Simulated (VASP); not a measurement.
# Cd7S (P-6m2) in VASP: a series of runs

The runs below take Cd7S through relaxation of cell and atoms, single point, with PBE.

All numbers are computed with VASP 6.6.1; they aren't measurements. Logs are shortened: lines on timing, memory, paths and dates and some standing lists are left out, and cuts for length are marked.

**1. The cell of the first run**

Symmetry: P-6m2, No. 187, hexagonal system. The conventional cell has a = 5.960 Å, b = 5.960 Å, c = 5.897 Å, α = 90.00°, β = 90.00°, γ = 120.00°. Cd (site symmetry mm2) has 10 Cd at 2.98 to 3.42 Å and 2 S at 2.98 Å within 3.9 Å. Within 3.9 Å of Cd (site symmetry mm2) lie 10 Cd at 2.95 to 3.42 Å and 2 S at 3.40 Å. Cd (site symmetry -6m2) has 12 Cd at 2.98 to 3.41 Å within 3.9 Å. Within 3.9 Å of S (site symmetry -6m2) lie 12 Cd at 2.98 to 3.40 Å.

The cell was generated, and may not be a known phase.

**2. Relaxation of cell and atoms, PBE**

Contents of INCAR:

```
PREC = Accurate
ENCUT = 600
EDIFF = 1E-7
ISMEAR = 0
SIGMA = 0.1
LREAL = F
LASPH = T
NELM = 100
ALGO = Normal
ISIF = 3
LWAVE = F
LCHARG = F
GGA = PE
IBRION = 2
NSW = 100
EDIFFG = -0.01
```

Contents of KPOINTS:

```
regular mesh
0
Gamma
  6 6 6
```

Contents of POSCAR:

```
Cd7S
1.0
    5.9598567921      0.0000000000      0.0000000000
   -2.9799283961      5.1613873849      0.0000000000
    0.0000000000      0.0000000000      5.8969031522
Cd S
7 1
Direct
    0.4998420407      0.9996840815      0.0000000000
    0.4998420407      0.5001579593      0.0000000000
    0.0003159185      0.5001579593      0.0000000000
    0.3298790026      0.1649395013      0.5000000000
    0.8350604987      0.1649395013      0.5000000000
    0.8350604987      0.6701209974      0.5000000000
    0.3333333333      0.6666666667      0.5000000000
    0.0000000000      0.0000000000      0.0000000000
```

Potentials or basis: VASP PAW PBE potentials, release 64 (Cd, S).

On the command line:

```console
cat potpaw_PBE.64/Cd/POTCAR potpaw_PBE.64/S/POTCAR > POTCAR
mpirun -np 1 vasp_std > vasp.out
```

OUTCAR:

```text
PREC = Accurate
   ENCUT = 600
   EDIFF = 1E-7
   ISMEAR = 0
   LREAL = F
   LASPH = T
   NELM = 100
   ISIF = 3
   GGA = PE
   IBRION = 2
   NSW = 100
   EDIFFG = -0.01

 ion  position               nearest neighbor table
   1  0.500  1.000  0.000-   3 2.98   2 2.98   8 2.98   8 2.98   3 2.98   2 2.98   7 3.41   7 3.41
                             4 3.42   4 3.42   5 3.42   5 3.42
   2  0.500  0.500  0.000-   3 2.98   1 2.98   8 2.98   8 2.98   3 2.98   1 2.98   7 3.41   7 3.41
                             6 3.42   6 3.42   4 3.42   4 3.42
   3  0.000  0.500  0.000-   1 2.98   2 2.98   8 2.98   8 2.98   1 2.98   2 2.98   7 3.41   7 3.41
                             6 3.42   6 3.42   5 3.42   5 3.42
   4  0.330  0.165  0.500-   6 2.95   5 2.95   7 2.98   7 2.98   6 3.01   5 3.01   1 3.42   1 3.42
                             2 3.42   2 3.42
   5  0.835  0.165  0.500-   4 2.95   6 2.95   7 2.98   7 2.98   4 3.01   6 3.01   1 3.42   1 3.42
                             3 3.42   3 3.42
   6  0.835  0.670  0.500-   4 2.95   5 2.95   7 2.98   7 2.98   4 3.01   5 3.01   3 3.42   3 3.42
                             2 3.42   2 3.42
   7  0.333  0.667  0.500-   6 2.98   4 2.98   5 2.98   5 2.98   6 2.98   4 2.98   3 3.41   3 3.41
                             1 3.41   1 3.41   2 3.41   2 3.41
   8  0.000  0.000  0.000-   1 2.98   3 2.98   2 2.98   2 2.98   1 2.98   3 2.98

  LATTYP: Found a hexagonal cell.
 ALAT       =     5.9598567921
 C/A-ratio  =     0.9894370549

  Lattice vectors:

 A1 = (   5.9598567921,   0.0000000000,   0.0000000000)
 A2 = (  -2.9799283961,   5.1613873849,   0.0000000000)
 A3 = (   0.0000000000,   0.0000000000,   5.8969031522)

Analysis of symmetry for initial positions (statically):
=====================================================================
 Subroutine PRICEL returns:
 Original cell was already a primitive cell.

 Routine SETGRP: Setting up the symmetry group for a
 hexagonal supercell.

 Subroutine GETGRP returns: Found 12 space group operations
 (whereof 12 operations were pure point group operations)
 out of a pool of 24 trial point group operations.

The static configuration has the point symmetry D_3h.

Analysis of symmetry for dynamics (positions and initial velocities):
=====================================================================
 Subroutine PRICEL returns:
 Original cell was already a primitive cell.

 Routine SETGRP: Setting up the symmetry group for a
 hexagonal supercell.

 Subroutine GETGRP returns: Found 12 space group operations
 (whereof 12 operations were pure point group operations)
 out of a pool of 24 trial point group operations.

The dynamic configuration has the point symmetry D_3h.

 Subroutine INISYM returns: Found 12 space group operations
 (whereof 12 operations are pure point group operations),
 and found     1 'primitive' translations

----------------------------------------------------------------------------------------

                                     Primitive cell

  volume of cell :     181.3954

  direct lattice vectors                    reciprocal lattice vectors
     5.959856792  0.000000000  0.000000000     0.167789267  0.096873178  0.000000000
    -2.979928396  5.161387385  0.000000000     0.000000000  0.193746356  0.000000000
     0.000000000  0.000000000  5.896903152     0.000000000  0.000000000  0.169580536

  length of vectors
     5.959856792  5.959856792  5.896903152     0.193746356  0.193746356  0.169580536

  position of ions in fractional coordinates (direct lattice)
     0.499842041  0.999684081  0.000000000
     0.499842041  0.500157959  0.000000000
     0.000315919  0.500157959  0.000000000
     0.329879003  0.164939501  0.500000000
     0.835060499  0.164939501  0.500000000
     0.835060499  0.670120997  0.500000000
     0.333333333  0.666666667  0.500000000
     0.000000000  0.000000000  0.000000000

  ion indices of the primitive-cell ions
   primitive index   ion index
                 1           1
                 2           2
                 3           3
                 4           4
                 5           5
                 6           6
                 7           7
                 8           8

----------------------------------------------------------------------------------------

 KPOINTS: regular mesh

Automatic generation of k-mesh.
 Grid dimensions read from file:
 generate k-points for:    6    6    6

 Generating k-lattice:

  Cartesian coordinates                     Fractional coordinates (reciprocal lattice)
     0.027964878  0.016145530  0.000000000     0.166666667 -0.000000000  0.000000000
     0.000000000  0.032291059  0.000000000     0.000000000  0.166666667  0.000000000
     0.000000000  0.000000000  0.028263423     0.000000000  0.000000000  0.166666667

  Length of vectors
     0.032291059  0.032291059  0.028263423

  Shift w.r.t. Gamma in fractional coordinates (k-lattice)
     0.000000000  0.000000000  0.000000000

 Subroutine IBZKPT returns following result:
 ===========================================

 Found     28 irreducible k-points:

 Following reciprocal coordinates:
            Coordinates               Weight
  0.000000  0.000000  0.000000      1.000000
  0.166667  0.000000  0.000000      6.000000
  0.333333  0.000000  0.000000      6.000000
  0.500000  0.000000  0.000000      3.000000
  0.166667  0.166667  0.000000      6.000000
  0.333333  0.166667  0.000000     12.000000
[... 16 lines left out ...]
  0.166667  0.000000  0.500000      6.000000
  0.333333  0.000000  0.500000      6.000000
 [... further k-points ...]
   k-points           NKPTS =     28   k-points in BZ     NKDIM =     28   number of bands    NBANDS=     54
   number of dos      NEDOS =    301   number of ions     NIONS =      8
   total plane-waves  NPLWV = 110592
   dimension x,y,z NGX =    48 NGY =   48 NGZ =   48
   dimension x,y,z NGXF=    96 NGYF=   96 NGZF=   96
   ions per type =               7   1
   NGX,Y,Z   is equivalent  to a cutoff of  13.39, 13.39, 13.53 a.u.
   NGXF,Y,Z  is equivalent  to a cutoff of  26.78, 26.78, 27.06 a.u.
 SYSTEM =  unknown system
   PREC   = accura    normal or accurate (medium, high low for compatibility)
   ISTART =      0    job   : 0-new  1-cont  2-samecut
   ICHARG =      2    charge: 1-file 2-atom 10-const
   ISPIN  =      1    spin polarized calculation?
   LNONCOLLINEAR =      F non collinear calculations
   LSORBIT =      F    spin-orbit coupling
   LASPH  =      T    aspherical Exc in radial PAW
   ENCUT  =  600.0 eV  44.10 Ry    6.64 a.u.  11.90 11.90 11.78*2*pi/ulx,y,z
   NELM   =    100;   NELMIN=  2; NELMDL= -5     # of ELM steps
   EDIFF  = 0.1E-06   stopping-criterion for ELM
   LREAL  =      F    real-space projection
   EDIFFG = -.1E-01   stopping-criterion for IOM
   NSW    =    100    number of steps for IOM
   IBRION =      2    ionic relax: 0-MD 1-quasi-New 2-CG
   NFREE  =      1    steps in history (QN), initial steepest desc. (CG)
   ISIF   =      3    stress and relaxation
   ISYM   =      2    0-nonsym 1-usesym 2-fastsym
   POTIM  = 0.5000    time-step for ionic-motion
   TEBEG  =    0.0;   TEEND  =   0.0 temperature during run
   PSTRESS=    0.0 pullay stress
   NELECT =      90.0000    total number of electrons
   NUPDOWN=      -1.0000    fix difference up-down
   EMIN   =  10.00;   EMAX   =-10.00  energy-range for DOS
   EFERMI =   0.00;   METHOD = LEGACY
   ISMEAR =     0;   SIGMA  =   0.10  broadening in eV -4-tet -1-fermi 0-gaus
   EFERMI_NEDOS =   21; number of points for ismear=-14 and -15
   IALGO  =     38    algorithm
   IMIX   =      4    mixing-type and parameters
     AMIX     =   0.40;   BMIX     =  1.00
     AMIX_MAG =   1.60;   BMIX_MAG =  1.00
  volume/ion in A,a.u.               =      22.67       153.01
  Fermi-wavevector in a.u.,A,eV,Ry     =   1.296026  2.449133 22.853465  1.679682
  Thomas-Fermi vector in A             =   2.427508
   LORBIT       =      0    0 simple, 1 ext, 2 COOP (PROOUT), +10 PAW based schemes
   GGA     = PE    functional components
   LHFCALC =     F    Hartree Fock is set to
   AEXX    =    0.0000 exact exchange contribution
   IVDW    =     0    specifies the selected vdW correction
   LEPSILON=     F    determine dielectric tensor
   LRPA    =     F    only Hartree local field effects (RPA)
 conjugate gradient relaxation of ions
 non-spin polarized calculation
 Gauss-broadening in eV      SIGMA  =   0.10
  energy-cutoff  :      600.00
  volume of cell :      181.40
 maximum number of plane-waves:      6090
 NGX is ok and might be reduce to    48
   NGX = 23   NGY = 23   NGZ = 23

--------------------------------------- Ionic step        1  -------------------------------------------

 number of electron      90.0000004 magnetization

 Free energy of the ion-electron system (eV)
  ---------------------------------------------------
  ext. energy  EPLUGINS =         0.00000000
  ---------------------------------------------------
  free energy    TOTEN  =        -9.13538631 eV

  energy without entropy =       -9.12415469  energy(sigma->0) =       -9.12977050

------------------------ aborting loop because EDIFF is reached ----------------------------------------

  FORCE on cell =-STRESS in cart. coord.  units (eV):
  Direction    XX          YY          ZZ          XY          YZ          ZX
  --------------------------------------------------------------------------------------
  -------------------------------------------------------------------------------------
  Total        0.1678497      0.1678497      0.4623479     -0.0000000     -0.0000000      0.0000000
  in kB        1.4825348      1.4825348      4.0836939     -0.0000000     -0.0000000      0.0000000
  external PRESSURE =       2.3495878 kB  Pullay stress =       0.0000000 kB
[... 279 lines left out ...]
  energy  without entropy=       -9.1273090285  energy(sigma->0) =       -9.13289632

--------------------------------------- Ionic step        8  -------------------------------------------

 number of electron      90.0000021 magnetization

 Free energy of the ion-electron system (eV)
  ---------------------------------------------------
  ext. energy  EPLUGINS =         0.00000000
  ---------------------------------------------------
  free energy    TOTEN  =        -9.13849568 eV

  energy without entropy =       -9.12737354  energy(sigma->0) =       -9.13293461

 E-fermi :   2.7088     XC(G=0): -10.5185

 val. band max:        2.6892235090   @ k =   0.5000   0.0000   0.0000
 cond. band min:       2.8045114466   @ k =   0.0000   0.0000   0.3333
 fundamental gap:      0.1152879375
 Fermi energy:         2.7088471550

 k-point     1 :       0.0000    0.0000    0.0000
  band No.  band energies     occupation
      1      -9.9521      2.00000
      2      -7.1524      2.00000
      3      -7.1405      2.00000
      4      -7.1405      2.00000
      5      -7.0263      2.00000
      6      -6.9407      2.00000
[... 1357 lines left out ...]
     53       6.8114      0.00000
     54       7.4082      0.00000

 [... further k-points ...]

------------------------ aborting loop because EDIFF is reached ----------------------------------------

  FORCE on cell =-STRESS in cart. coord.  units (eV):
  Direction    XX          YY          ZZ          XY          YZ          ZX
  --------------------------------------------------------------------------------------
  -------------------------------------------------------------------------------------
  Total        0.0513943      0.0513943      0.0369189     -0.0000000     -0.0000000      0.0000000
  in kB        0.4494754      0.4494754      0.3228788     -0.0000000     -0.0000000      0.0000000
  external PRESSURE =       0.4072765 kB  Pullay stress =       0.0000000 kB
[... 23 lines left out ...]
  FREE ENERGIE OF THE ION-ELECTRON SYSTEM (eV)
  ---------------------------------------------------
  free  energy   TOTEN  =        -9.1384956796 eV

  energy  without entropy=       -9.1273735418  energy(sigma->0) =       -9.13293461

 reached required accuracy - stopping structural energy minimisation
```

Wall time 41 min (1 thread of Intel Xeon 8259CL, shared host); peak memory 0.5 GiB.

What came out:

```yaml
Free_energy: -9.1385 eV
Relaxed_volume: 22.90 Å³/atom
Relaxed_cell: a = 5.948 Å, b = 5.948 Å, c = 5.980 Å, α = 90.00°, β = 90.00°, γ = 120.00°
Space_group_after_relaxing_to_0.1_Å: P-6m2 (No. 187)
Energy_gained_by_relaxing: 0.4 meV/atom
Ionic_steps: 8
Pressure_after_relaxing: 0.0 GPa
Largest_force_after_relaxing: 0.005 eV/Å
Band_gap_on_the_k_mesh: zero (bands 45 and 46 overlap by 0.48 eV)
```

Forces in eV/Å, atoms in the order of the input:
```
Cd   0.000  0.001  0.000
Cd   0.001 -0.001  0.000
Cd  -0.001 -0.001  0.000
Cd  -0.004 -0.002  0.000
Cd   0.004 -0.002  0.000
Cd   0.000  0.005  0.000
Cd   0.000  0.000  0.000
S    0.000  0.000  0.000
```

The path:
```csv
step,energy change (eV),largest force (eV/Å),pressure (GPa),volume (Å³)
1,0.0000,0.0184,0.23,181.40
2,-0.0012,0.0110,0.03,182.27
3,-0.0014,0.0063,-0.10,182.84
4,-0.0023,0.0066,-0.06,182.99
5,-0.0029,0.0291,0.00,183.24
6,-0.0029,0.0303,-0.01,183.25
7,-0.0031,0.0113,0.02,183.22
8,-0.0031,0.0046,0.04,183.20
```

Final structure:
```
Cd S
1.0
     5.94776    0.00000    0.00000
    -2.97388    5.15091    0.00000
     0.00000    0.00000    5.97974
Cd S
7 1
Direct
  0.49998 0.99996 0.00000
  0.49998 0.50002 0.00000
  0.00004 0.50002 0.00000
  0.32985 0.16492 0.50000
  0.83508 0.16492 0.50000
  0.83508 0.67015 0.50000
  0.33333 0.66667 0.50000
  0.00000 0.00000 0.00000
```

Caveat: semilocal functionals underestimate gaps, and a narrow one can read as zero.

**3. Single point, PBE**

Contents of INCAR:

```
  PREC = Accurate
  ENCUT = 500
  EDIFF = 1E-6
  ISMEAR = 0
  SIGMA = 0.2
  LREAL = F
  LASPH = T
  NELM = 120
  ALGO = Normal
  ISIF = 2
  LWAVE = F
  LCHARG = F
  GGA = PE
  NBANDS = 55
  GGA_COMPAT = F
```

Contents of KPOINTS:

```
regular mesh
0
Gamma
  3 3 3
```

Contents of POSCAR:

```
Cd7S
1.0
    5.9605090950      0.0000000025      0.0000000000
   -2.9802545497      5.1619522946      0.0000000000
    0.0000000000      0.0000000000      5.9046830837
Cd S
7 1
Direct
    0.5002358395      0.0004716789      0.5000000000
    0.9995283211      0.4997641605      0.5000000000
    0.5002358395      0.4997641605      0.5000000000
    0.1646178813      0.8353821187      0.0000000000
    0.6707642374      0.8353821187      0.0000000000
    0.1646178813      0.3292357626      0.0000000000
    0.6666666667      0.3333333333      0.0000000000
    0.0000000000      0.0000000000      0.5000000000
```

Potentials or basis: VASP PAW PBE potentials, release 64 (Cd, S).

On the command line:

```console
cat potpaw_PBE.64/Cd/POTCAR potpaw_PBE.64/S/POTCAR > POTCAR
mpirun -np 1 vasp_std > vasp.out
```

Wall time 2 min (1 thread of Intel Xeon 8481C, shared host); peak memory 0.32 GiB.

It converged, with:

* Free energy: -9.3326 eV
* Pressure: 0.2 GPa
* Largest force: 0.011 eV/Å
* Band gap on the k mesh: zero (bands 45 and 46 overlap by 0.06 eV)

Forces on the atoms (eV/Å):
```
Cd   0.000  0.003  0.000
Cd  -0.002 -0.001  0.000
Cd   0.002 -0.001  0.000
Cd   0.010 -0.006  0.000
Cd  -0.010 -0.006  0.000
Cd   0.000  0.011  0.000
Cd   0.000  0.000  0.000
S    0.000  0.000  0.000
```

Stress tensor (GPa, compression positive):
```
0.23 0.00 0.00
0.00 0.23 0.00
0.00 0.00 0.07
```

Levels at points of the mesh, in eV from the Fermi level:
```
           k point  band 43  band 44  band 45  band 46  band 47  band 48
(0.00, 0.00, 0.00)    -1.52    -1.52     0.02     0.21     0.78     0.78
```

Caveat: the k points lie up to 0.41 Å⁻¹ apart; semilocal functionals underestimate gaps, and a narrow one can read as zero.

The gap in the log of VASP goes by the Fermi energy; the results here count the filled bands.